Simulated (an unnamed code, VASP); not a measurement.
**Ga4As3N in VASP and in the unnamed code**

Contents of INCAR:

```
SYSTEM = Ga4As3N
PREC     = Accurate       ! precision mode
ENCUT    = 600            ! plane-wave cutoff, eV
EDIFF    = 1E-7           ! SCF threshold, eV
ISMEAR   = 0              ! smearing method
SIGMA    = 0.1            ! smearing width, eV
LREAL    = .FALSE.        ! projectors in reciprocal space
LASPH    = .TRUE.         ! aspherical terms in the spheres
NELM     = 60             ! most SCF steps
ALGO     = Fast           ! electronic algorithm
ISIF     = 3              ! what is computed and relaxed
LWAVE    = .FALSE.        ! write WAVECAR
LCHARG   = .FALSE.        ! write CHGCAR
GGA      = PE             ! functional
IBRION   = 2              ! ionic algorithm
NSW      = 100            ! ionic steps
EDIFFG   = -0.01          ! ionic threshold
KPAR     = 4
```

The input KPOINTS:

```
regular mesh
0
G
  10 10 10
  0 0 0
```

The input POSCAR:

```
Ga4As3N
1.0
   -2.5127910148      2.5127910148      5.6099368662
    2.5127910148     -2.5127910148      5.6099368662
    2.5127910148      2.5127910148     -5.6099368662
Ga As N
4 3 1
Direct
    0.0000000000      0.5000000000      0.5000000000
    0.8245463720      0.8245463720      0.0000000000
    0.5000000000      0.0000000000      0.5000000000
    0.1754536280      0.1754536280      0.0000000000
    0.2500000000      0.7500000000      0.5000000000
    0.7500000000      0.2500000000      0.5000000000
    0.5000000000      0.5000000000      0.0000000000
    0.0000000000      0.0000000000      0.0000000000
```

Input for the unnamed code:

```yaml
crystal:
  lattice:
    - [-2.5127910148, 2.5127910148, 5.6099368662]
    - [2.5127910148, -2.5127910148, 5.6099368662]
    - [2.5127910148, 2.5127910148, -5.6099368662]
  atoms:
    - { symbol: Ga, position: [0.0, 0.5, 0.5] }
    - { symbol: Ga, position: [0.824546372, 0.824546372, 0.0] }
    - { symbol: Ga, position: [0.5, 0.0, 0.5] }
    - { symbol: Ga, position: [0.175453628, 0.175453628, 0.0] }
    - { symbol: As, position: [0.25, 0.75, 0.5] }
    - { symbol: As, position: [0.75, 0.25, 0.5] }
    - { symbol: As, position: [0.5, 0.5, 0.0] }
    - { symbol: "N", position: [0.0, 0.0, 0.0] }
basis:
  ecutwfc: 420
kpoints:
  mp_grid: { grid: [10, 10, 10] }
hamiltonian:
  xc: pbe
scf:
  occupations: { method: gaussian, width: 0.1 }
output:
  forces: true
  stress: true
  eigenvalues: true
relax:
  adjacent_minimum: "off"
  f_tol: 0.01
  max_steps: 80
  cell: { stress_tol: 0.05 }
```

Alike in both runs: task relaxation of cell and atoms; functional PBE; k mesh 10 × 10 × 10; occupations gaussian, width 0.1 eV; no spin polarisation.

```csv
,VASP,unnamed code
version,VASP 6.6.1,unnamed code
potentials or method,"VASP PAW PBE potentials, release 64 (Ga_d, As, N)","scalar-relativistic, plane waves, PAW"
plane-wave cutoff (eV),600,420
valence electrons in the cell,72,102
```

|  | VASP | unnamed code | unnamed code less VASP |
| --- | --- | --- | --- |
| gap on the k mesh at the Fermi level, each at its own relaxed structure (eV) | none | none | - |
| relaxed volume (Å³/atom) | 17.67 | 17.63 | -0.040 |
| relaxed length of the cell vector where the two differ most in proportion (Å) | 6.633 | 6.625 | -0.0085 |

A gap of «none» marks a metal or a gap that the smearing closes. VASP's potentials hold 72 valence electrons a cell and the unnamed code's 102, so a difference there can come from the potentials and not from the codes.

How long it took:

- unnamed code: 156 s of wall time on 1 thread of an Intel Xeon Platinum 8488C (Sapphire Rapids), started by `dft run input.yaml --threads 1 --pin off --max-ram 2560MiB --backend cpu --events-out ev --progress --plain --runs-dir out`.

Each time is that of a single run on a shared host, so it is rough. The unnamed code's time covers its whole relaxation, of 4 steps. The unnamed code was a development build. These times show the scale of the cost.
